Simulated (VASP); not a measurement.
# LiHf3Si (Pm-3m) in VASP: notebook, part 2 of 2

VASP 6.6.1. The steps go on from the part before.

## (3) Single point, PBE

This run uses another cell than the first one, of 24.28 Å³/atom.

INCAR

```
ALGO     = Normal         # electronic algorithm
EDIFF    = 1E-6           # SCF threshold, eV
ENCUT    = 750            # plane-wave cutoff, eV
GGA      = PE             # functional
GGA_COMPAT= F            
ISIF     = 2              # what is computed and relaxed
ISMEAR   = 0              # smearing method
LASPH    = T              # aspherical terms in the spheres
LCHARG   = F              # write CHGCAR
LREAL    = F              # projectors in reciprocal space
LWAVE    = F              # write WAVECAR
NBANDS   = 26             # bands
NELM     = 120            # most SCF steps
PREC     = Accurate       # precision mode
SIGMA    = 0.1            # smearing width, eV
```

KPOINTS

```
k-points
0
Gamma
  6 6 6
```

POSCAR

```
LiHf3Si
1.0
    4.9517567667      0.0000000000      0.0000000000
    0.0000000000      4.9517567667      0.0000000000
    0.0000000000      0.0000000000      4.9517567667
Li Hf Si
1 3 1
Direct
    0.0000000000      0.0000000000      0.0000000000
    0.0000000000      0.5000000000      0.5000000000
    0.5000000000      0.0000000000      0.5000000000
    0.5000000000      0.5000000000      1.0000000000
    0.5000000000      0.5000000000      0.5000000000
```

Potentials or basis: VASP PAW PBE potentials, release 64 (Li_sv, Hf_pv, Si).

Launch:

```sh
> cat potpaw_PBE.64/Li_sv/POTCAR potpaw_PBE.64/Hf_pv/POTCAR potpaw_PBE.64/Si/POTCAR > POTCAR
> mpirun -np 1 vasp_std > vasp.out
```

OUTCAR:

```text
EDIFF = 1E-6
   ENCUT = 750
   GGA = PE
   ISIF = 2
   ISMEAR = 0
   LASPH = T
   LREAL = F
   NELM = 120
   PREC = Accurate

 ion  position               nearest neighbor table
   1  0.000  0.000  0.000-
   2  0.000  0.500  0.500-   5 2.48   5 2.48   3 3.50   4 3.50   3 3.50   3 3.50   4 3.50   4 3.50
                             4 3.50   3 3.50
   3  0.500  0.000  0.500-   5 2.48   5 2.48   2 3.50   4 3.50   2 3.50   4 3.50   4 3.50   4 3.50
                             2 3.50   2 3.50
   4  0.500  0.500  0.000-   5 2.48   5 2.48   2 3.50   2 3.50   3 3.50   3 3.50   3 3.50   3 3.50
                             2 3.50   2 3.50
   5  0.500  0.500  0.500-   2 2.48   3 2.48   4 2.48   4 2.48   3 2.48   2 2.48

  LATTYP: Found a simple cubic cell.
 ALAT       =     4.9517567667

  Lattice vectors:

 A1 = (   4.9517567667,   0.0000000000,   0.0000000000)
 A2 = (   0.0000000000,   4.9517567667,   0.0000000000)
 A3 = (   0.0000000000,   0.0000000000,   4.9517567667)

Analysis of symmetry for initial positions (statically):
[... 175 lines left out ...]
 E-fermi :   2.9178     XC(G=0):  -9.6221

 val. band max:        2.9168747303   @ k =   0.5000   0.3333   0.1667
 cond. band min:       2.9769299029   @ k =   0.5000   0.3333   0.0000
 fundamental gap:      0.0600551726
 Fermi energy:         2.9178455596

 k-point     1 :       0.0000    0.0000    0.0000
  band No.  band energies     occupation
      1     -42.2217      2.00000
      2     -28.0105      2.00000
      3     -28.0105      2.00000
      4     -28.0105      2.00000
      5     -27.9186      2.00000
      6     -27.9186      2.00000
[... 569 lines left out ...]
     25       6.1245      0.00000
     26       6.1245      0.00000

------------------------ aborting loop because EDIFF is reached ----------------------------------------

  FORCE on cell =-STRESS in cart. coord.  units (eV):
  Direction    XX          YY          ZZ          XY          YZ          ZX
  --------------------------------------------------------------------------------------
  -------------------------------------------------------------------------------------
  Total       -0.1004279     -0.1004279     -0.1004279      0.0000000      0.0000000     -0.0000000
  in kB       -1.3252169     -1.3252169     -1.3252169      0.0000000      0.0000000     -0.0000000
  external PRESSURE =      -1.3252169 kB  Pullay stress =       0.0000000 kB

 VOLUME and BASIS-vectors are now :
 -----------------------------------------------------------------------------
  energy-cutoff  :      750.00
  volume of cell :      121.42
      direct lattice vectors                 reciprocal lattice vectors
     4.951756767  0.000000000  0.000000000     0.201948530  0.000000000  0.000000000
     0.000000000  4.951756767  0.000000000     0.000000000  0.201948530  0.000000000
     0.000000000  0.000000000  4.951756767     0.000000000  0.000000000  0.201948530

 POSITION                                       TOTAL-FORCE (eV/Angst)
 -----------------------------------------------------------------------------------
      0.00000      0.00000      0.00000         0.000000      0.000000      0.000000
      0.00000      2.47588      2.47588         0.000000      0.000000      0.000000
      2.47588      0.00000      2.47588         0.000000      0.000000      0.000000
      2.47588      2.47588      0.00000         0.000000      0.000000      0.000000
      2.47588      2.47588      2.47588         0.000000      0.000000      0.000000
 -----------------------------------------------------------------------------------
    total drift:                                0.000000      0.000000     -0.000000

  FREE ENERGIE OF THE ION-ELECTRON SYSTEM (eV)
  ---------------------------------------------------
  free  energy   TOTEN  =       -35.0433927422 eV

  energy  without entropy=      -35.0233730417  energy(sigma->0) =      -35.03338289
```

OSZICAR:

```text
N       E                     dE             d eps       ncg     rms          rms(c)
DAV:   1     0.159314771605E+03    0.15931E+03   -0.22372E+04  1040   0.170E+03
DAV:   2    -0.276351588851E+02   -0.18695E+03   -0.18134E+03  1252   0.348E+02
DAV:   3    -0.387163345582E+02   -0.11081E+02   -0.10804E+02  1728   0.519E+01
DAV:   4    -0.392656729803E+02   -0.54934E+00   -0.54787E+00  1592   0.105E+01
DAV:   5    -0.392735845881E+02   -0.79116E-02   -0.79089E-02  1422   0.135E+00    0.752E+01
DAV:   6    -0.354537901721E+02    0.38198E+01   -0.97408E+00  1238   0.112E+01    0.454E+01
DAV:   7    -0.351899554090E+02    0.26383E+00   -0.57371E+00  1214   0.909E+00    0.793E+00
DAV:   8    -0.350475142310E+02    0.14244E+00   -0.11199E+00  1158   0.370E+00    0.111E+00
DAV:   9    -0.350436450963E+02    0.38691E-02   -0.58163E-02  1344   0.957E-01    0.612E-01
DAV:  10    -0.350434277900E+02    0.21731E-03   -0.33229E-03  1318   0.251E-01    0.187E-01
DAV:  11    -0.350433986487E+02    0.29141E-04   -0.28369E-04  1714   0.731E-02    0.327E-02
DAV:  12    -0.350433926669E+02    0.59818E-05   -0.53932E-05  1242   0.298E-02    0.137E-02
DAV:  13    -0.350433927422E+02   -0.75343E-07   -0.27270E-06  1090   0.726E-03
   1 F= -.35043393E+02 E0= -.35033383E+02  d E =-.200197E-01
```

Wall time 1.9 min (1 thread of Intel Xeon (Emerald Rapids), shared host); peak memory 0.37 GiB.

What came out:

```
Free energy            : -35.0434 eV
Pressure               : -0.1 GPa
Band gap on the k mesh : zero (an odd number of electrons rules out a gap without spin polarisation)
```

Caveat: spin-orbit coupling is left out, which moves the levels of the heavy elements.

The gap in the log of VASP goes by the Fermi energy; the results here count the filled bands.